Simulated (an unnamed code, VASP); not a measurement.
GdAgO2 in VASP and in the unnamed code

File INCAR:

```
PREC = Accurate
ENCUT = 520
EDIFF = 1E-7
ISMEAR = 0
SIGMA = 0.05
LREAL = F
LASPH = T
NELM = 150
ALGO = Normal
ISIF = 2
LWAVE = F
LCHARG = F
ISPIN = 2
MAGMOM = 0 7 0 0
LORBIT = 11
LMAXMIX = 6
LDAU = T
LDAUTYPE = 2
LDAUL = -1 3 -1
LDAUU = 0 3 0
LDAUJ = 0 0 0
LDAUPRINT = 1
GGA = PE
NBANDS = 32
```

File KPOINTS:

```
Automatic mesh
0
Gamma
  7 7 7
```

File POSCAR:

```
GdAgO2
1.0
    1.6984692100      0.9806116600      6.1660913600
   -1.6984692100      0.9806116600      6.1660913600
    0.0000000000     -1.9612233100      6.1660913600
Ag Gd O
1 1 2
Direct
    0.5000000000      0.5000000000      0.5000000000
    0.0000000000      0.0000000000      0.0000000000
    0.2667000000      0.2667000000      0.2667000000
    0.7333000000      0.7333000000      0.7333000000
```

Input for the unnamed code:

```yaml
crystal:
  lattice:
    - [1.69846921, 0.98061166, 6.16609136]
    - [-1.69846921, 0.98061166, 6.16609136]
    - [0.0, -1.96122331, 6.16609136]
  atoms:
    - { symbol: Ag, position: [0.5, 0.5, 0.5] }
    - { symbol: Gd, position: [0.0, 0.0, 0.0], spin: 7.0 }
    - { symbol: O, position: [0.2667, 0.2667, 0.2667] }
    - { symbol: O, position: [0.7333, 0.7333, 0.7333] }
basis:
  ecutwfc: 420
  ecutrho_ratio: 4
kpoints:
  mp_grid: { grid: [7, 7, 7] }
hamiltonian:
  xc: pbe
  hubbard: { sites: [{ site: 1, l: f, u_eff: 3.0 }] }
scf:
  occupations: { method: gaussian, width: 0.05 }
output:
  forces: true
  stress: true
  eigenvalues: true
  populations: true
  hubbard: { sites: [{ site: 1, l: f }] }
  write_density: true
  write_potential: true
  elf: true
  volumetric_format: npy
magnetization:
  spin_polarized: true
```

Alike in both runs: task single point; functional PBE; k mesh 7 × 7 × 7; occupations gaussian, width 0.05 eV; collinear spin; Hubbard terms Gd f U = 3.0 eV.

|  | VASP | unnamed code |
| --- | --- | --- |
| version | VASP 6.6.1 | unnamed code |
| potentials or method | VASP PAW PBE potentials, release 64 (Ag, Gd, O) | scalar-relativistic, plane waves, PAW |
| plane-wave cutoff (eV) | 520 | 420 |
| valence electrons in the cell | 41 | 49 |

The unnamed code gave:

- gap on the k mesh at the Fermi level (eV): 0.91
- least direct gap on the mesh (eV): 1.39
- pressure (GPa): 1.8
- traceless stress, the component that is largest in VASP (GPa): -9.19
- rms of the force components (eV/Å): 0.091
- net moment per atom (μB): 1.75
- size of the moment on the site where the two differ most (μB): 6.83

Q: Which values does VASP return?

A: gap on the k mesh at the Fermi level (eV): 0.92; least direct gap on the mesh (eV): 1.43; pressure (GPa): 1.8; traceless stress, the component that is largest in VASP (GPa): -9.29; rms of the force components (eV/Å): 0.082; net moment per atom (μB): 1.75; size of the moment on the site where the two differ most (μB): 6.81.

Site moments also hang on the region over which each program counts them. The programs project onto different local orbitals, so the same U acts differently, and such runs can settle in different states. Atom by atom the forces differ by 0.010 eV/Å (rms over components). VASP's potentials hold 41 valence electrons a cell and the unnamed code's 49, so a difference there can come from the potentials and not from the codes.

Neither program's run includes spin-orbit coupling.

Run times:

|  | VASP | unnamed code |
| --- | --- | --- |
| wall time | not given | 11 s |
| run on | 1 core | 4 threads |
| processor | virtual AMD Turin | Arm Neoverse N1 |
| launch command | `mpirun -np 1 vasp_std > vasp.out` | `dft run input.yaml --threads 4 --pin off --max-ram 6144MiB --backend cpu --events-out ev --progress --plain --runs-dir out` |

Each time is that of a single run on a shared host, so it is rough. A run may also have computed things that aren't shown. The unnamed code was a development build. These times show the scale of the cost.
